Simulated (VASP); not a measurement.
Input of a VASP 6.6.1 run:

File POSCAR:

```
WS2
1.0
    4.9494132054      0.0000000000      0.0000000000
    0.0000000000      4.9494132054      0.0000000000
    0.0000000000      0.0000000000      4.9494132054
W S
2 4
Direct
    0.0000000000      0.0000000000      0.0000000000
    0.5000000000      0.5000000000      0.5000000000
    0.2500000000      0.2500000000      0.2500000000
    0.2500000000      0.7500000000      0.7500000000
    0.7500000000      0.7500000000      0.2500000000
    0.7500000000      0.2500000000      0.7500000000
```

INCAR.step1

```
ALGO = Normal
EDIFF = 1E-5
EDIFFG = -0.005
ENCUT = 550
GGA = PE
GGA_COMPAT = F
IBRION = 2
ISIF = 3
ISMEAR = 0
LASPH = T
LCHARG = F
LREAL = F
LWAVE = T
NELM = 120
NELMIN = 4
NSW = 100
PREC = Accurate
SIGMA = 0.1
```

Contents of INCAR.step2:

```
ALGO = Normal
EDIFF = 1E-7
EDIFFG = -0.04
ENCUT = 550
GGA_COMPAT = F
IBRION = 2
ISIF = 3
ISMEAR = 0
ISTART = 1
LASPH = T
LCHARG = F
LMIXTAU = T
LREAL = F
LWAVE = F
METAGGA = R2SCAN
NELM = 120
NELMIN = 4
NSW = 90
PREC = Accurate
SIGMA = 0.1
```

Contents of KPOINTS:

```
k-points
0
Gamma
  4 4 4
```

Potentials or basis: VASP PAW PBE potentials, release 64 (W_sv, S).

Command:

```sh
$ cat potpaw_PBE.64/W_sv/POTCAR potpaw_PBE.64/S/POTCAR > POTCAR
$ cp INCAR.step1 INCAR
$ mpirun -np 1 vasp_std > vasp.out
$ cp INCAR.step2 INCAR
$ mpirun -np 1 vasp_std > vasp.out
```

Estimate the space group after relaxing (to 0.1 Å).

Pn-3m (No. 224).

Predict the band gap on the k mesh.

zero (bands 26 and 27 overlap by 0.98 eV).

The path:
| step | energy change (eV) | largest force (eV/Å) | pressure (GPa) | volume (Å³) |
| --- | --- | --- | --- | --- |
| 1 | 0.0000 | 0.0000 | 16.63 | 121.24 |
| 2 | 0.7244 | 0.0000 | -14.27 | 161.91 |
| 3 | -0.6646 | 0.0000 | -0.62 | 136.12 |
| 4 | -0.6660 | 0.0000 | -0.08 | 135.50 |

Caveat: the PAW data sets were made with another functional, which shifts forces and pressure a little; spin-orbit coupling is left out, which moves the levels of the heavy elements.

Run time: the r2SCAN cell relaxation behind this (6 atoms in its input) took 23 min of wall time on one MPI rank of virtual AMD Turin. The host was shared with other jobs, which can slow a run.
